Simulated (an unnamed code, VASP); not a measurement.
# ZnSe in VASP and in the unnamed code

File INCAR:

```
SYSTEM = ZnSe
ALGO     = Normal         ! electronic algorithm
DIPOL    = 0.5 0.5 0.500
EDIFF    = 1E-6           ! SCF threshold, eV
ENCUT    = 400            ! plane-wave cutoff, eV
GGA      = PE             ! functional
GGA_COMPAT= .False.      
IDIPOL   = 3            
ISIF     = 2              ! what is computed and relaxed
ISMEAR   = 0              ! smearing method
IVDW     = 12             ! dispersion correction
LASPH    = .True.         ! aspherical terms in the spheres
LCHARG   = .True.         ! write CHGCAR
LDIPOL   = .True.       
LELF     = .True.         ! ELF
LREAL    = .False.        ! projectors in reciprocal space
LVACPOTAV= .True.       
LVHAR    = .True.       
LWAVE    = .False.        ! write WAVECAR
NBANDS   = 16             ! bands
NELM     = 120            ! most SCF steps
NELMDL   = -8           
PREC     = Accurate       ! precision mode
SIGMA    = 0.02           ! smearing width, eV
```

KPOINTS

```
k-points
0
Gamma
  9 9 1
  0 0 0
```

Contents of POSCAR:

```
ZnSe
1.0
    4.2030000000      0.0000000000      0.0000000000
   -2.1015000000      3.6399047721      0.0000000000
    0.0000000000      0.0000000000     28.0000000000
Zn Se
1 1
Direct
    0.3333333333      0.6666666667      0.5025535714
    0.6666666667      0.3333333333      0.4974464286
```

Input for the unnamed code:

```yaml
crystal:
  lattice:
    - [4.203, 0.0, 0.0]
    - [-2.1015, 3.6399047721, 0.0]
    - [0.0, 0.0, 28.0]
  atoms:
    - { symbol: Zn, position: [0.3333333333, 0.6666666667, 0.5025535714] }
    - { symbol: Se, position: [0.6666666667, 0.3333333333, 0.4974464286] }
  periodic: [true, true, false]
basis:
  ecutwfc: 420
kpoints:
  mp_grid: { grid: [9, 9, 1] }
hamiltonian:
  xc: pbe
  dispersion: d3bj
scf:
  occupations: { method: gaussian, width: 0.02 }
output:
  forces: true
  stress: true
  eigenvalues: true
```

Alike in both runs: task single point; functional PBE; dispersion D3(BJ); k mesh 9 × 9 × 1; occupations gaussian, width 0.02 eV; no spin polarisation.

|  | VASP | unnamed code |
| --- | --- | --- |
| version | VASP 6.6.1 | unnamed code |
| potentials or method | VASP PAW PBE potentials, release 64 (Zn, Se), cutoff 400 eV | scalar-relativistic, plane waves, PAW |
| valence electrons in the cell | 18 | 28 |

```csv
,VASP,unnamed code,unnamed code less VASP
gap on the k mesh at the Fermi level (eV),1.32,1.32,+0.001
least direct gap on the mesh (eV),1.50,1.50,+0.003
rms of the force components (eV/Å),0.019,0.021,+0.0014
```

Atom by atom the forces differ by 0.001 eV/Å (rms over components). VASP's potentials hold 18 valence electrons a cell and the unnamed code's 28, so a difference there can come from the potentials and not from the codes.

Run times:

|  | VASP | unnamed code |
| --- | --- | --- |
| wall time | not given | 10 s |
| run on | 1 core | 1 thread |
| processor | Intel Xeon 8259CL | Arm Neoverse V1 |
| launch command | `mpirun -np 1 vasp_std > vasp.out` | `dft run input.yaml --threads 1 --pin off --max-ram 3072MiB --backend cpu --events-out ev --progress --plain --runs-dir out` |

Each time is that of a single run on a shared host, so it is rough. A run may also have computed things that aren't shown. The unnamed code was a development build. These times show the scale of the cost.
